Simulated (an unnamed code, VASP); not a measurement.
# Rb: VASP beside the unnamed code

Contents of INCAR:

```
PREC     = Accurate       # precision mode
ENCUT    = 520            # plane-wave cutoff, eV
EDIFF    = 1E-7           # SCF threshold, eV
ISMEAR   = -1             # smearing method
SIGMA    = 0.1            # smearing width, eV
LREAL    = False          # projectors in reciprocal space
LASPH    = True           # aspherical terms in the spheres
NELM     = 80             # most SCF steps
ALGO     = Normal         # electronic algorithm
ISIF     = 2              # what is computed and relaxed
LWAVE    = False          # write WAVECAR
LCHARG   = False          # write CHGCAR
GGA      = B5             # functional
ALDAX    = 1.0          
AGGAX    = 1.0          
AGGAC    = 1.0          
ALDAC    = 0.0          
NBANDS   = 16             # bands
```

Contents of KPOINTS:

```
regular mesh
0
Gamma
  8 8 6
```

POSCAR

```
Rb
1.0
   -4.4615198454      4.4558186032      2.3329149906
    4.4558186032     -4.4615198454      2.3329149906
    4.5777561389      4.5777561389     -2.3433568261
Rb
2
Direct
    0.9998185559      0.0001814441      1.0000000000
    0.7501814441      0.2498185559      0.5000000000
```

Input for the unnamed code:

```yaml
crystal:
  lattice:
    - [-4.4615198454, 4.4558186032, 2.3329149906]
    - [4.4558186032, -4.4615198454, 2.3329149906]
    - [4.5777561389, 4.5777561389, -2.3433568261]
  atoms:
    - { symbol: Rb, position: [0.9998185559, 0.0001814441, 1.0] }
    - { symbol: Rb, position: [0.7501814441, 0.2498185559, 0.5] }
hamiltonian:
  xc: blyp
  pseudopotentials:
    kind: paw
    paw:
      Rb: "pseudopotentials/Rb.paw"
basis:
  ecutwfc: 420
  fft_grid_basis: typed
kpoints:
  mp_grid: { grid: [8, 8, 6], shift: [0, 0, 0] }
magnetization:
  spin_polarized: false
scf:
  occupations: { method: fermi_dirac, width: 0.1 }
  lower_state_search: "off"
output:
  stress: true
```

Alike in both runs: task single point; functional BLYP; k mesh 8 × 8 × 6; occupations fermi-dirac, width 0.1 eV; no spin polarisation.

|  | VASP | unnamed code |
| --- | --- | --- |
| version | VASP 6.6.1 | unnamed code |
| potentials or method | VASP PAW PBE potentials, release 64 (Rb_sv) | plane waves (420 eV) with PAW, scalar-relativistic |
| plane-wave cutoff (eV) | 520 | 420 |
| valence electrons in the cell | 18 | 18 |

```csv
,VASP,unnamed code,unnamed code less VASP
pressure (GPa),0.2,0.2,0.00
```

VASP's potentials were made for PBE, not for BLYP.
